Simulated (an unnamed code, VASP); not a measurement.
**One calculation of Mo, two programs**

```xyz
1
Lattice="-1.5946 1.5710 1.5710 1.5946 -1.5710 1.5710 1.5946 1.5710 -1.5710" Properties=species:S:1:pos:R:3 pbc="T T T"
Mo    0.0000    0.0000    0.0000
```

Change from the starting cell: strain +0.0150 x Voigt [1, 0, 0, 0, 0, 0], atoms carried along.

Alike in both runs: task single point; functional PBEsol; k mesh 22 × 22 × 22; occupations gaussian, width 0.15 eV; no spin polarisation.

```csv
,VASP,unnamed code
version,VASP 6.6.1,unnamed code
potentials or method,"VASP PAW PBE potentials, release 64 (Mo_sv)","scalar-relativistic, plane waves, PAW"
plane-wave cutoff (eV),520,420
valence electrons in the cell,14,14
```

```tsv
	VASP	unnamed code	unnamed code less VASP
gap on the k mesh at the Fermi level (eV)	none	none	-
pressure (GPa)	-6.5	-7.0	-0.50
traceless stress, the component that is largest in VASP (GPa)	-2.93	-2.93	0.000
```

VASP's potentials were made for PBE, not for PBEsol. A gap of «none» marks a metal or a gap that the smearing closes. The functional is the same, so the differences come from potentials, cutoffs and numerics.
